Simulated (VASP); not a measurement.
Set up this calculation in VASP 6.6.1, as the native input.

```
Task                   : single point
Functional             : PBEsol
Potentials or basis    : VASP PAW PBE potentials, release 64 (Zn, Al, O, C)
Cutoff                 : 520 eV
k mesh                 : 1 × 1 × 1, shifted
Occupations            : fermi-dirac, width 0.05 eV
Spin                   : collinear spin
Dipole correction      : no
Further INCAR settings : LREAL = Auto; ALGO = Normal; EDIFF = 1e-06; NBANDS = 206; ISYM = 0
```

The structure of Al15Zn8CO32 (a cell with a defect) lies in POSCAR:

```
Al15Zn8CO32
1.0
    8.0908070000      0.0000000000      0.0000000000
    0.0000000000      8.0908070000      0.0000000000
    0.0000000000      0.0000000000      8.0908070000
Zn Al O C
8 15 32 1
Direct
    0.8782900000      0.3722200000      0.3692890000
    0.3735190000      0.8770910000      0.3738840000
    0.3689820000      0.3721830000      0.8786780000
    0.1281620000      0.1243870000      0.1285100000
    0.8740520000      0.8730200000      0.8744420000
    0.6213110000      0.6271340000      0.1265070000
    0.6327450000      0.1184160000      0.6330980000
    0.1261940000      0.6271250000      0.6216800000
    0.4993400000      0.0000530000      0.9998040000
    0.7516180000      0.2491760000      0.0000130000
    0.7485830000      0.0021810000      0.2492070000
    0.0017430000      0.5001660000      0.0020760000
    0.2493830000      0.7500560000      0.9983050000
    0.9994240000      0.0000380000      0.4997410000
    0.2389000000      0.2608030000      0.5005240000
    0.2570390000      0.5051000000      0.2573820000
    0.5002350000      0.2608670000      0.2393310000
    0.7389520000      0.7583680000      0.4975260000
    0.2488340000      0.0021740000      0.7489420000
    0.7597520000      0.5019070000      0.7601100000
    0.9978890000      0.7500550000      0.2497600000
    0.9996550000      0.2491760000      0.7519700000
    0.4971590000      0.7584310000      0.7393440000
    0.5137070000      0.0209070000      0.2360370000
    0.7350870000      0.2379180000      0.2337770000
    0.5155630000      0.2344080000      0.0061510000
    0.7362950000      0.0128260000      0.0134170000
    0.0103490000      0.5155500000      0.2339410000
    0.2342020000      0.7393430000      0.2345860000
    0.0128390000      0.7370540000      0.0131970000
    0.2336140000      0.5155280000      0.0106860000
    0.0130610000      0.0128150000      0.7366780000
    0.2334170000      0.2379200000      0.7354350000
    0.0057640000      0.2344120000      0.5159270000
    0.2356630000      0.0208800000      0.5140780000
    0.2695700000      0.2587730000      0.2698990000
    0.4792040000      0.4814000000      0.2352480000
    0.5056270000      0.2917400000      0.5058870000
    0.2348420000      0.4813250000      0.4795510000
    0.5198160000      0.4937290000      0.7157270000
    0.7347040000      0.7302620000      0.7351150000
    0.5186870000      0.7673400000      0.5190820000
    0.7153950000      0.4938460000      0.5201430000
    0.7608050000      0.7653670000      0.2642000000
    0.9850200000      0.9863040000      0.2637310000
    0.9770730000      0.7626310000      0.4865900000
    0.7656320000      0.9923450000      0.4845970000
    0.7670090000      0.2640990000      0.7673640000
    0.9872600000      0.4864640000      0.7648110000
    0.9880450000      0.2632200000      0.9883980000
    0.7644740000      0.4864740000      0.9876220000
    0.2638310000      0.7653500000      0.7612060000
    0.4842200000      0.9923760000      0.7660080000
    0.4861800000      0.7626380000      0.9774670000
    0.2633580000      0.9863080000      0.9853930000
    0.5483530000      0.4499830000      0.5486860000
```

The input as run:

INCAR

```
SYSTEM = Al15Zn8CO32
PREC     = Accurate       ! precision mode
ENCUT    = 520            ! plane-wave cutoff, eV
EDIFF    = 1E-6           ! SCF threshold, eV
ISMEAR   = -1             ! smearing method
SIGMA    = 0.05           ! smearing width, eV
LREAL    = Auto         
LASPH    = .TRUE.         ! aspherical terms in the spheres
NELM     = 200            ! most SCF steps
ALGO     = Normal         ! electronic algorithm
ISIF     = 2              ! what is computed and relaxed
LWAVE    = .FALSE.        ! write WAVECAR
LCHARG   = .TRUE.         ! write CHGCAR
ISPIN    = 2              ! spin polarisation
MAGMOM   = 0 0 0 0 0 0 0 0 0 0 0 0 0 0 0 0 0 0 0 0 0 0 0 0 0 0 0 0 0 0 0 0 0 0 0 0 0.143 0.143 0.143 0.143 0 0.143 0.143 0 0 0 0 0 0 0 0 0 0 0 0 0.143 ! initial moments
LORBIT   = 11             ! projections on sites
GGA      = PS             ! functional
LELF     = .TRUE.         ! ELF
LVHAR    = .TRUE.       
NBANDS   = 206            ! bands
ISYM     = 0            
GGA_COMPAT= .FALSE.
```

KPOINTS

```
Automatic mesh
0
Gamma
  1 1 1
  0.25 0.25 0.25
```

Potentials or basis: VASP PAW PBE potentials, release 64 (Zn, Al, O, C).

Run with:

```sh
$ cat potpaw_PBE.64/Zn/POTCAR potpaw_PBE.64/Al/POTCAR potpaw_PBE.64/O/POTCAR potpaw_PBE.64/C/POTCAR > POTCAR
$ mpirun -np 1 vasp_std > vasp.out
```

Results of the run:

| Item | Value |
| --- | --- |
| Pressure | 1.6 GPa |
| Largest force | 0.210 eV/Å |
| Band gap on the k mesh | 1.82 eV |
| Net moment | 1.00 μB per cell |
| Site moments | Zn +0.00, +0.02 (each value once); Al +0.00, -0.00, +0.01 (each value once); O +0.00, -0.00, +0.02, +0.03, +0.04 (each value once); C +0.45 μB |
| Valence electrons inside the program's atomic spheres | Zn 10.88, 10.91, 10.89, 10.90, 10.93, 10.92 (each value once); Al 0.72, 0.73, 0.71, 0.74 (each value once); O 5.11, 5.13, 5.12, 5.14 (each value once); C 2.33 |

Caveat: the PAW data sets were made with another functional, which shifts forces and pressure a little.

It took 55 min on 1 thread of Intel Xeon 8259CL, with other jobs on the host, peak memory 1 GiB.
